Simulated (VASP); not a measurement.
Wanted: the native input for a VASP 6.6.1 run.

| Property | Result |
| --- | --- |
| Task | single point |
| Functional | PBE |
| Potentials or basis | VASP PAW PBE potentials, release 64 (Fe) |
| Cutoff | 520 eV |
| k mesh | 11 × 11 × 1 |
| Occupations | fermi-dirac, width 0.1 eV |
| Spin | collinear spin, ferromagnetic start |
| Starting moments | [2.5, 2.5, 2.5, 2.5, 2.5] μB |
| Dipole correction | yes |
| k mesh for the DOS | 17 × 17 × 1 |
| Occupations for the DOS | tetrahedron |
| Further INCAR settings | ALGO = Normal; EDIFF = 1e-06; NBANDS = 32 |

Fe, a slab with vacuum:

```
Fe
1.0
     4.00414    0.00000    0.00000
    -2.00207    3.46769    0.00000
     0.00000    0.00000   19.26940
Fe
5
Direct
  0.83333 0.16667 0.41517
  0.16667 0.83333 0.45758
  0.50000 0.50000 0.50000
  0.83333 0.16667 0.54242
  0.16667 0.83333 0.58483
```

One way to write it, as run:

POSCAR

```
Fe
1.0
    4.0041382692      0.0000000000      0.0000000000
   -2.0020691346      3.4676854614      0.0000000000
    0.0000000000      0.0000000000     19.2694000000
Fe
5
Direct
    0.8333333330      0.1666666670      0.4151669174
    0.1666666670      0.8333333330      0.4575834586
    0.5000000000      0.5000000000      0.5000000000
    0.8333333330      0.1666666670      0.5424165414
    0.1666666670      0.8333333330      0.5848330826
```

INCAR.step1

```
PREC = Accurate
ENCUT = 520
EDIFF = 1E-6
ISMEAR = -1
SIGMA = 0.1
LREAL = False
LASPH = True
NELM = 150
ALGO = Normal
ISIF = 2
LWAVE = False
LCHARG = True
ISPIN = 2
MAGMOM = 2.5 2.5 2.5 2.5 2.5
LMAXMIX = 4
LDIPOL = True
IDIPOL = 3
DIPOL = 0.5 0.5 0.500
GGA = PE
NBANDS = 32
```

KPOINTS.step1

```
regular mesh
0
Gamma
  11 11 1
```

INCAR.step2

```
PREC = Accurate
ENCUT = 520
EDIFF = 1E-6
ISMEAR = -5
SIGMA = 0.1
LREAL = False
LASPH = True
NELM = 150
ALGO = Normal
ISIF = 2
LWAVE = False
LCHARG = False
ISPIN = 2
MAGMOM = 2.5 2.5 2.5 2.5 2.5
LORBIT = 11
LMAXMIX = 4
LDIPOL = True
IDIPOL = 3
DIPOL = 0.5 0.5 0.500
GGA = PE
NBANDS = 32
NEDOS = 2001
ICHARG = 11
```

KPOINTS.step2

```
regular mesh
0
Gamma
  17 17 1
```

Potentials or basis: VASP PAW PBE potentials, release 64 (Fe).

Launch:

```bash
$ cat potpaw_PBE.64/Fe/POTCAR > POTCAR
$ cp INCAR.step1 INCAR
$ cp KPOINTS.step1 KPOINTS
$ mpirun -np 1 vasp_std > vasp.out
$ cp INCAR.step2 INCAR
$ cp KPOINTS.step2 KPOINTS
$ mpirun -np 1 vasp_std > vasp.out
```

Results of the run:

- Net moment: 13.66 μB per cell
- Site moments: Fe +2.93, +2.44, +2.62 (each value once) μB
- Valence electrons inside the program's atomic spheres: Fe 6.90, 7.20, 7.10 (each value once)

Run time: 15 min on 1 thread of Intel(R) Xeon(R) 6975P-C (Granite Rapids), with other jobs on the host, peak memory 0.65 GiB.
